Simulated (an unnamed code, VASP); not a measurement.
## InP in VASP and in the unnamed code

```
CELL_PARAMETERS angstrom
4.20278 0.00000 0.00000
-2.10139 3.63972 0.00000
0.00000 0.00000 18.50848
ATOMIC_POSITIONS crystal
In 0.33333 0.66667 0.27038
In 0.33333 0.66667 0.51266
P 0.66667 0.33333 0.24313
P 0.66667 0.33333 0.48541
```

Alike in both runs: task single point; functional PBE; dispersion D3(BJ); k mesh 9 × 9 × 1; occupations gaussian, width 0.05 eV; no spin polarisation.

|  | VASP | unnamed code |
| --- | --- | --- |
| version | VASP 6.6.1 | unnamed code |
| potentials or method | VASP PAW PBE potentials, release 64 (In_d, P), cutoff 400 eV | scalar-relativistic, plane waves, PAW |
| valence electrons in the cell | 36 | 36 |

|  | VASP | unnamed code | unnamed code less VASP |
| --- | --- | --- | --- |
| gap on the k mesh at the Fermi level (eV) | 0.16 | 0.15 | -0.014 |
| least direct gap on the mesh (eV) | 0.40 | 0.40 | -0.001 |
| rms of the force components (eV/Å) | 0.019 | 0.020 | +0.0014 |

Cost of the runs:

|  | VASP | unnamed code |
| --- | --- | --- |
| wall time | not given | 4.7 s |
| run on | 1 core | 1 thread |
| processor | Intel Xeon Platinum 8488C (Sapphire Rapids) | Intel Xeon 6975P-C (Granite Rapids) |
| launch command | `mpirun -np 1 vasp_std > vasp.out` | `dft run input.yaml --threads 1 --pin off --max-ram 3072MiB --backend cpu --events-out ev --progress --plain --runs-dir out` |

Each time is that of a single run on a host shared with other jobs, which can slow it. A run may also have computed things that aren't shown. The unnamed code was a development build.
